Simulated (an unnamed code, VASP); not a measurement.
**Two plane-wave programs on Re**

File INCAR:

```
ALGO     = Normal         # electronic algorithm
EDIFF    = 1E-7           # SCF threshold, eV
EDIFFG   = -0.04          # ionic threshold
ENCUT    = 560            # plane-wave cutoff, eV
GGA      = PE             # functional
GGA_COMPAT= False        
IBRION   = 2              # ionic algorithm
ISIF     = 3              # what is computed and relaxed
ISMEAR   = 0              # smearing method
LASPH    = True           # aspherical terms in the spheres
LCHARG   = False          # write CHGCAR
LREAL    = False          # projectors in reciprocal space
LWAVE    = False          # write WAVECAR
NELM     = 120            # most SCF steps
NELMIN   = 4            
NSW      = 90             # ionic steps
PREC     = Accurate       # precision mode
SIGMA    = 0.1            # smearing width, eV
```

Contents of KPOINTS:

```
k-points
0
Gamma
  4 4 4
```

File POSCAR:

```
Re
1.0
   -3.1988913854      3.1988913854      3.1988913854
    3.1988913854     -3.1988913854      3.1988913854
    3.1988913854      3.1988913854     -3.1988913854
Re
8
Direct
    0.2060000000      0.2060000000      0.2060000000
    0.5000000000      0.0000000000      0.2940000000
    0.2940000000      0.5000000000      0.0000000000
    0.0000000000      0.2940000000      0.5000000000
    0.7940000000      0.7940000000      0.7940000000
    0.5000000000      0.0000000000      0.7060000000
    0.7060000000      0.5000000000      0.0000000000
    0.0000000000      0.7060000000      0.5000000000
```

Input for the unnamed code:

```yaml
crystal:
  lattice:
    - [-3.1988913854, 3.1988913854, 3.1988913854]
    - [3.1988913854, -3.1988913854, 3.1988913854]
    - [3.1988913854, 3.1988913854, -3.1988913854]
  atoms:
    - { symbol: Re, position: [0.206, 0.206, 0.206] }
    - { symbol: Re, position: [0.5, 0.0, 0.294] }
    - { symbol: Re, position: [0.294, 0.5, 0.0] }
    - { symbol: Re, position: [0.0, 0.294, 0.5] }
    - { symbol: Re, position: [0.794, 0.794, 0.794] }
    - { symbol: Re, position: [0.5, 0.0, 0.706] }
    - { symbol: Re, position: [0.706, 0.5, 0.0] }
    - { symbol: Re, position: [0.0, 0.706, 0.5] }
basis:
  ecutwfc: 420
kpoints:
  mp_grid: { grid: [4, 4, 4] }
hamiltonian:
  xc: pbe
scf:
  occupations: { method: gaussian, width: 0.1 }
  lower_state_search: "off"
output:
  forces: true
  stress: true
  eigenvalues: true
relax:
  adjacent_minimum: "off"
  f_tol: 0.04
  max_steps: 70
  cell: { stress_tol: 0.4 }
```

Alike in both runs: task relaxation of cell and atoms; functional PBE; k mesh 4 × 4 × 4; occupations gaussian, width 0.1 eV; no spin polarisation.

```csv
,VASP,unnamed code
version,VASP 6.6.1,unnamed code
potentials or method,"VASP PAW PBE potentials, release 64 (Re_sv_GW), cutoff 560 eV","scalar-relativistic, plane waves, PAW"
valence electrons in the cell,120,120
```

|  | VASP | unnamed code | unnamed code less VASP |
| --- | --- | --- | --- |
| gap on the k mesh at the Fermi level, each at its own relaxed structure (eV) | none | none | - |
| relaxed volume (Å³/atom) | 20.03 | 20.21 | +0.182 |
| relaxed length of the cell vector where the two differ most in proportion (Å) | 5.926 | 5.944 | +0.0179 |

A gap of «none» marks a metal or a gap that the smearing closes.

Spin-orbit coupling is off throughout. Noted on VASP's run: the volume moved by over 15 %.
